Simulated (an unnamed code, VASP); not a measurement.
## Two plane-wave programs on Bi

```xyz
4
Lattice="3.4656 0.0000 0.0000 -1.7328 3.0013 0.0000 0.0000 0.0000 11.5625" Properties=species:S:1:pos:R:3 pbc="T T T"
Bi    0.0000    0.0000    0.0000
Bi    0.0000    0.0000    5.7812
Bi    0.0000    2.0009    8.6719
Bi    1.7328    1.0004    2.8906
```

Alike in both runs: functional PBEsol; k mesh 15 × 15 × 4; occupations gaussian, width 0.1 eV; no spin polarisation.

The unnamed code relaxed the structure, and its values are those at the end. VASP's run is a single point on that final structure, the one shown.

|  | VASP | unnamed code |
| --- | --- | --- |
| version | VASP 6.6.1 | unnamed code |
| potentials or method | VASP PAW PBE potentials, release 64 (Bi_d) | scalar-relativistic, plane waves, PAW |
| plane-wave cutoff (eV) | 520 | 420 |
| valence electrons in the cell | 60 | 60 |

|  | VASP | unnamed code | unnamed code less VASP |
| --- | --- | --- | --- |
| gap on the k mesh at the Fermi level (eV) | none | none | - |
| pressure (GPa) | 0.0 | 0.0 | +0.05 |

VASP's potentials were made for PBE, not for PBEsol. A gap of «none» marks a metal or a gap that the smearing closes. With one functional, cell and mesh, what is left measures potentials, basis and numerics.

Neither program's run includes spin-orbit coupling.
